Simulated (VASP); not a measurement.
CsSnI3, 5 atoms in the cell. Symmetry: P4/mmm, No. 123, tetragonal system. Conventional cell: a = 6.283 Å, b = 6.283 Å, c = 5.843 Å, α = 90.00°, β = 90.00°, γ = 90.00°. Cs (site symmetry 4/mmm) has 12 I at 4.29 to 4.44 Å and 8 Sn at 5.32 Å within 5.6 Å. Within 3.8 Å of Sn (site symmetry 4/mmm) lie 6 I at 2.92 to 3.14 Å. I (site symmetry 4/mmm) has 2 Sn at 2.92 Å within 3.8 Å. Within 4.1 Å of I (site symmetry mmm) lie 2 Sn at 3.14 Å.  This cell differs from its parent crystal: normal strain along x -0.0700, normal strain along z +0.0000.

* Program: VASP 6.6.1
* Task: single point
* Functional: PBE
* Potentials or basis: VASP PAW PBE potentials, release 64 (Cs_sv, Sn_d, I)
* Cutoff: 520 eV
* k mesh: 6 × 6 × 6
* Occupations: gaussian, width 0.05 eV
* Spin: no spin polarisation
* Dipole correction: no
* Further INCAR settings: ALGO = Normal; EDIFF = 1e-06; NBANDS = 30

Potentials or basis: VASP PAW PBE potentials, release 64 (Cs_sv, Sn_d, I).

Launch:

```console
$ cat potpaw_PBE.64/Cs_sv/POTCAR potpaw_PBE.64/Sn_d/POTCAR potpaw_PBE.64/I/POTCAR > POTCAR
$ mpirun -np 1 vasp_std > vasp.out
```

Hardware: 1 thread of Intel(R) Xeon(R) 6975P-C (Granite Rapids), with other jobs on the host.

Question: Estimate the wall time of this run.

Answer: It took 2 min on 1 thread of Intel(R) Xeon(R) 6975P-C (Granite Rapids) (shared host), peak memory 0.49 GiB. Counts: scf iterations 14, k points 40.
